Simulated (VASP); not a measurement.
# CsCd2 (Fd-3m) in VASP: single point with PBE

Aim: the single point of CsCd2 with PBE.

All numbers are computed with VASP 6.6.1; they aren't measurements. Logs are shortened: lines on timing, memory, paths and dates and some standing lists are left out, and cuts for length are marked.

**1. The cell of the first run**

Symmetry: Fd-3m, No. 227, cubic system. Conventional cell: a = 9.554 Å, b = 9.554 Å, c = 9.554 Å, α = 90.00°, β = 90.00°, γ = 90.00°. Within 5.2 Å of Cs (site symmetry -43m) lie 12 Cd at 3.96 Å and 4 Cs at 4.14 Å. Cd (site symmetry -3m) has 6 Cd at 3.38 Å and 6 Cs at 3.96 Å within 4.4 Å.

The cell was generated, and may not be a known phase.

**2. Single point, PBE**

The input, INCAR:

```
SYSTEM = CsCd2
ALGO = Normal ; EDIFF = 1E-6
ENCUT = 500 ; GGA = PE
GGA_COMPAT = .FALSE. ; ISIF = 2
ISMEAR = 0 ; LASPH = .TRUE.
LCHARG = .FALSE. ; LREAL = .FALSE.
LWAVE = .FALSE. ; NBANDS = 42
NELM = 120 ; PREC = Accurate
SIGMA = 0.2
```

The input, KPOINTS:

```
k-points
0
G
  3 3 3
  0 0 0
```

The input, POSCAR:

```
CsCd2
1.0
    0.0000000000      4.7769300564      4.7769300564
    4.7769300564      0.0000000000      4.7769300564
    4.7769300564      4.7769300564      0.0000000000
Cs Cd
2 4
Direct
    0.2500000000      0.2500000000      0.2500000000
    0.0000000000      0.0000000000      0.0000000000
    0.6250000000      0.1250000000      0.6250000000
    0.6250000000      0.6250000000      0.6250000000
    0.1250000000      0.6250000000      0.6250000000
    0.6250000000      0.6250000000      0.1250000000
```

Potentials or basis: VASP PAW PBE potentials, release 64 (Cs_sv, Cd).

The run is started by

```bash
> cat potpaw_PBE.64/Cs_sv/POTCAR potpaw_PBE.64/Cd/POTCAR > POTCAR
> mpirun -np 1 vasp_std > vasp.out
```

OUTCAR:

```text
SYSTEM = CsCd2
   EDIFF = 1E-6
   ENCUT = 500
   GGA = PE
   ISIF = 2
   ISMEAR = 0
   LASPH = .TRUE.
   LREAL = .FALSE.
   NELM = 120
   PREC = Accurate

 ion  position               nearest neighbor table
   1  0.250  0.250  0.250-
   2  0.000  0.000  0.000-
   3  0.625  0.125  0.625-   4 3.38   6 3.38   4 3.38   5 3.38   6 3.38   5 3.38
   4  0.625  0.625  0.625-   3 3.38   5 3.38   6 3.38   6 3.38   3 3.38   5 3.38
   5  0.125  0.625  0.625-   4 3.38   6 3.38   3 3.38   3 3.38   4 3.38   6 3.38
   6  0.625  0.625  0.125-   4 3.38   3 3.38   4 3.38   5 3.38   3 3.38   5 3.38

  LATTYP: Found a face centered cubic cell.
 ALAT       =     9.5538601128

  Lattice vectors:

 A1 = (   0.0000000000,   4.7769300564,   4.7769300564)
 A2 = (   4.7769300564,   0.0000000000,   4.7769300564)
 A3 = (   4.7769300564,   4.7769300564,   0.0000000000)

Analysis of symmetry for initial positions (statically):
=====================================================================
 Subroutine PRICEL returns:
 Original cell was already a primitive cell.

 Routine SETGRP: Setting up the symmetry group for a
 face centered cubic supercell.

 Subroutine GETGRP returns: Found 48 space group operations
 (whereof 24 operations were pure point group operations)
 out of a pool of 48 trial point group operations.

The static configuration has the point symmetry T_d .
 The point group associated with its full space group is O_h .

Analysis of symmetry for dynamics (positions and initial velocities):
=====================================================================
 Subroutine PRICEL returns:
 Original cell was already a primitive cell.

 Routine SETGRP: Setting up the symmetry group for a
 face centered cubic supercell.

 Subroutine GETGRP returns: Found 48 space group operations
 (whereof 24 operations were pure point group operations)
 out of a pool of 48 trial point group operations.

The dynamic configuration has the point symmetry T_d .
 The point group associated with its full space group is O_h .

 Subroutine INISYM returns: Found 48 space group operations
 (whereof 24 operations are pure point group operations),
 and found     1 'primitive' translations

----------------------------------------------------------------------------------------

                                     Primitive cell

  volume of cell :     218.0101

  direct lattice vectors                    reciprocal lattice vectors
     0.000000000  4.776930056  4.776930056    -0.104669734  0.104669734  0.104669734
     4.776930056  0.000000000  4.776930056     0.104669734 -0.104669734  0.104669734
     4.776930056  4.776930056  0.000000000     0.104669734  0.104669734 -0.104669734

  length of vectors
     6.755599272  6.755599272  6.755599272     0.181293298  0.181293298  0.181293298

  position of ions in fractional coordinates (direct lattice)
     0.250000000  0.250000000  0.250000000
     0.000000000  0.000000000  0.000000000
     0.625000000  0.125000000  0.625000000
     0.625000000  0.625000000  0.625000000
     0.125000000  0.625000000  0.625000000
     0.625000000  0.625000000  0.125000000

  ion indices of the primitive-cell ions
   primitive index   ion index
                 1           1
                 2           2
                 3           3
                 4           4
                 5           5
                 6           6

----------------------------------------------------------------------------------------

 KPOINTS: k-points

Automatic generation of k-mesh.
 Grid dimensions read from file:
 generate k-points for:    3    3    3

 Generating k-lattice:

  Cartesian coordinates                     Fractional coordinates (reciprocal lattice)
    -0.034889911  0.034889911  0.034889911     0.333333333  0.000000000  0.000000000
     0.034889911 -0.034889911  0.034889911     0.000000000  0.333333333  0.000000000
     0.034889911  0.034889911 -0.034889911     0.000000000  0.000000000  0.333333333

  Length of vectors
     0.060431099  0.060431099  0.060431099

  Shift w.r.t. Gamma in fractional coordinates (k-lattice)
     0.000000000  0.000000000  0.000000000

 Subroutine IBZKPT returns following result:
 ===========================================

 Found      4 irreducible k-points:

 Following reciprocal coordinates:
            Coordinates               Weight
  0.000000  0.000000  0.000000      1.000000
  0.333333  0.000000  0.000000      8.000000
  0.333333  0.333333  0.000000      6.000000
 -0.333333  0.333333  0.000000     12.000000
   k-points           NKPTS =      4   k-points in BZ     NKDIM =      4   number of bands    NBANDS=     42
   number of dos      NEDOS =    301   number of ions     NIONS =      6
   total plane-waves  NPLWV = 125000
   dimension x,y,z NGX =    50 NGY =   50 NGZ =   50
   dimension x,y,z NGXF=   100 NGYF=  100 NGZF=  100
   ions per type =               2   4
   NGX,Y,Z   is equivalent  to a cutoff of  12.30, 12.30, 12.30 a.u.
   NGXF,Y,Z  is equivalent  to a cutoff of  24.61, 24.61, 24.61 a.u.
 SYSTEM =  CsCd2
   PREC   = accura    normal or accurate (medium, high low for compatibility)
   ISTART =      0    job   : 0-new  1-cont  2-samecut
   ICHARG =      2    charge: 1-file 2-atom 10-const
   ISPIN  =      1    spin polarized calculation?
   LNONCOLLINEAR =      F non collinear calculations
   LSORBIT =      F    spin-orbit coupling
   LASPH  =      T    aspherical Exc in radial PAW
   ENCUT  =  500.0 eV  36.75 Ry    6.06 a.u.  12.32 12.32 12.32*2*pi/ulx,y,z
   NELM   =    120;   NELMIN=  2; NELMDL= -5     # of ELM steps
   EDIFF  = 0.1E-05   stopping-criterion for ELM
   LREAL  =      F    real-space projection
   EDIFFG = 0.1E-04   stopping-criterion for IOM
   NSW    =      0    number of steps for IOM
   IBRION =     -1    ionic relax: 0-MD 1-quasi-New 2-CG
   NFREE  =      0    steps in history (QN), initial steepest desc. (CG)
   ISIF   =      2    stress and relaxation
   ISYM   =      2    0-nonsym 1-usesym 2-fastsym
   POTIM  = 0.5000    time-step for ionic-motion
   TEBEG  =    0.0;   TEEND  =   0.0 temperature during run
   PSTRESS=    0.0 pullay stress
   NELECT =      66.0000    total number of electrons
   NUPDOWN=      -1.0000    fix difference up-down
   EMIN   =  10.00;   EMAX   =-10.00  energy-range for DOS
   EFERMI =   0.00;   METHOD = LEGACY
   ISMEAR =     0;   SIGMA  =   0.20  broadening in eV -4-tet -1-fermi 0-gaus
   EFERMI_NEDOS =   21; number of points for ismear=-14 and -15
   IALGO  =     38    algorithm
   IMIX   =      4    mixing-type and parameters
     AMIX     =   0.40;   BMIX     =  1.00
     AMIX_MAG =   1.60;   BMIX_MAG =  1.00
  volume/ion in A,a.u.               =      36.34       245.20
  Fermi-wavevector in a.u.,A,eV,Ry     =   1.099252  2.077285 16.440667  1.208355
  Thomas-Fermi vector in A             =   2.235643
   LORBIT       =      0    0 simple, 1 ext, 2 COOP (PROOUT), +10 PAW based schemes
   GGA     = PE    functional components
   LHFCALC =     F    Hartree Fock is set to
   AEXX    =    0.0000 exact exchange contribution
   IVDW    =     0    specifies the selected vdW correction
   LEPSILON=     F    determine dielectric tensor
   LRPA    =     F    only Hartree local field effects (RPA)
 non-spin polarized calculation
 Gauss-broadening in eV      SIGMA  =   0.20
  energy-cutoff  :      500.00
  volume of cell :      218.01
 maximum number of plane-waves:      5577
 NGX is ok and might be reduce to    50

 number of electron      65.9999985 magnetization

 Free energy of the ion-electron system (eV)
  ---------------------------------------------------
  ext. energy  EPLUGINS =         0.00000000
  ---------------------------------------------------
  free energy    TOTEN  =        -5.13194783 eV

  energy without entropy =       -5.02959871  energy(sigma->0) =       -5.08077327

 E-fermi :   2.0218     XC(G=0):  -8.7641

 val. band max:        1.9720292508   @ k =   0.0000   0.0000   0.0000
 cond. band min:       2.0326267997   @ k =   0.3333   0.3333   0.0000
 fundamental gap:      0.0605975489
 Fermi energy:         2.0217848619

 k-point     1 :       0.0000    0.0000    0.0000
  band No.  band energies     occupation
      1     -20.9267      2.00000
      2     -20.7890      2.00000
      3      -8.0667      2.00000
      4      -8.0667      2.00000
      5      -8.0667      2.00000
      6      -7.5950      2.00000
[... 34 lines left out ...]
     41       6.1920      0.00000
     42       6.1920      0.00000

 k-point     2 :       0.3333    0.0000    0.0000
  band No.  band energies     occupation
      1     -20.9033      2.00000
      2     -20.8125      2.00000
      3      -8.0717      2.00000
      4      -8.0705      2.00000
      5      -8.0705      2.00000
      6      -7.6245      2.00000
[... 34 lines left out ...]
     41       5.3651      0.00000
     42       6.5192      0.00000

 k-point     3 :       0.3333    0.3333    0.0000
  band No.  band energies     occupation
      1     -20.8923      2.00000
      2     -20.8237      2.00000
      3      -8.1136      2.00000
      4      -8.1136      2.00000
      5      -7.9127      2.00000
      6      -7.7748      2.00000
[... 34 lines left out ...]
     41       5.8067      0.00000
     42       6.2615      0.00000

 k-point     4 :      -0.3333    0.3333    0.0000
  band No.  band energies     occupation
      1     -20.8751      2.00000
      2     -20.8409      2.00000
      3      -8.1834      2.00000
      4      -8.1008      2.00000
      5      -7.9199      2.00000
      6      -7.7441      2.00000
[... 34 lines left out ...]
     41       5.2193      0.00000
     42       6.1028      0.00000

------------------------ aborting loop because EDIFF is reached ----------------------------------------

  FORCE on cell =-STRESS in cart. coord.  units (eV):
  Direction    XX          YY          ZZ          XY          YZ          ZX
  --------------------------------------------------------------------------------------
  -------------------------------------------------------------------------------------
  Total        0.7547187      0.7547187      0.7547187      0.0000000      0.0000000      0.0000000
  in kB        5.5465008      5.5465008      5.5465008      0.0000000      0.0000000      0.0000000
  external PRESSURE =       5.5465008 kB  Pullay stress =       0.0000000 kB

 VOLUME and BASIS-vectors are now :
 -----------------------------------------------------------------------------
  energy-cutoff  :      500.00
  volume of cell :      218.01
      direct lattice vectors                 reciprocal lattice vectors
     0.000000000  4.776930056  4.776930056    -0.104669734  0.104669734  0.104669734
     4.776930056  0.000000000  4.776930056     0.104669734 -0.104669734  0.104669734
     4.776930056  4.776930056  0.000000000     0.104669734  0.104669734 -0.104669734

 POSITION                                       TOTAL-FORCE (eV/Angst)
 -----------------------------------------------------------------------------------
      2.38847      2.38847      2.38847        -0.000000      0.000000      0.000000
      0.00000      0.00000      0.00000         0.000000     -0.000000     -0.000000
      3.58270      5.97116      3.58270        -0.000000      0.000000      0.000000
      5.97116      5.97116      5.97116        -0.000000      0.000000      0.000000
      5.97116      3.58270      3.58270        -0.000000      0.000000      0.000000
      3.58270      3.58270      5.97116        -0.000000      0.000000      0.000000
 -----------------------------------------------------------------------------------
    total drift:                               -0.000000     -0.000000      0.000000

  FREE ENERGIE OF THE ION-ELECTRON SYSTEM (eV)
  ---------------------------------------------------
  free  energy   TOTEN  =        -5.1319478314 eV

  energy  without entropy=       -5.0295987118  energy(sigma->0) =       -5.08077327
```

It took 43 s on 1 thread of Intel Xeon 8481C, shared host; peak memory 0.34 GiB.

Results:

| Property | Result |
| --- | --- |
| Free energy | -5.1319 eV |
| Pressure | 0.6 GPa |
| Band gap on the k mesh | zero (bands 33 and 34 overlap by 0.08 eV) |

Levels at points of the mesh, in eV from the Fermi level:
```tsv
k point	band 31	band 32	band 33	band 34	band 35	band 36
(0.00, 0.00, 0.00)	-1.28	-1.28	-1.14	-0.07	-0.07	-0.05
```

Caveat: the k points lie up to 0.38 Å⁻¹ apart; spin-orbit coupling is left out, which moves the levels of the heavy elements.

The gap in the log of VASP goes by the Fermi energy; the results here count the filled bands.